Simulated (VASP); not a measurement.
Here is a VASP 6.6.1 calculation.

Contents of INCAR:

```
SYSTEM = ZrNb2N4
  ALGO = Normal
  EDIFF = 1E-7
  EDIFFG = -0.08
  ENCUT = 600
  GGA = PE
  GGA_COMPAT = .FALSE.
  IBRION = 2
  ISIF = 3
  ISMEAR = 0
  LASPH = .TRUE.
  LCHARG = .FALSE.
  LREAL = .FALSE.
  LWAVE = .FALSE.
  NELM = 120
  NELMIN = 4
  NSW = 36
  PREC = Accurate
  SIGMA = 0.15
```

The input KPOINTS:

```
k-points
0
G
  3 3 3
  0 0 0
```

POSCAR

```
ZrNb2N4
1.0
   -2.9333582400      2.9333582400      2.3400353000
    2.9333582400     -2.9333582400      2.3400353000
    2.9333582400      2.9333582400     -2.3400353000
Zr Nb N
1 2 4
Direct
    0.0000000000      0.0000000000      0.0000000000
    0.7500000000      0.2500000000      0.5000000000
    0.2500000000      0.7500000000      0.5000000000
    0.3008719400      0.3008719400      0.6017438800
    0.6991280600      0.6991280600      0.3982561200
    0.3008719400      0.6991280600      0.0000000000
    0.6991280600      0.3008719400      0.0000000000
```

Potentials or basis: VASP PAW PBE potentials, release 64 (Zr_sv, Nb_sv, N).

Launch:

```bash
$ cat potpaw_PBE.64/Zr_sv/POTCAR potpaw_PBE.64/Nb_sv/POTCAR potpaw_PBE.64/N/POTCAR > POTCAR
$ mpirun -np 1 vasp_std > vasp.out
```

Task: Predict the band gap on the k mesh.

Result: Zero (bands 29 and 30 overlap by 0.30 eV).

Task: What does it give for the relaxed volume?

Result: 11.50 Å³/atom.

Final structure:
```xyz
7
Lattice="-2.7311 2.7311 2.6979 2.7311 -2.7311 2.6979 2.7311 2.7311 -2.6979" Properties=species:S:1:pos:R:3 pbc="T T T"
Zr    2.7311    2.7311    2.6979
Nb    0.0000    2.7311    1.3489
Nb    2.7311    0.0000    1.3489
N     1.4632    1.4632    0.0000
N     1.2679    1.2679    2.6979
N     1.2679   -1.2679    2.6979
N    -1.2679    1.2679    2.6979
```

Caveat: the k points lie up to 0.55 Å⁻¹ apart in the final cell.

Run time: the PBE cell relaxation behind this (7 atoms in its input) took 9.3 min on one MPI rank of Intel Xeon 8481C. The host was shared with other jobs.
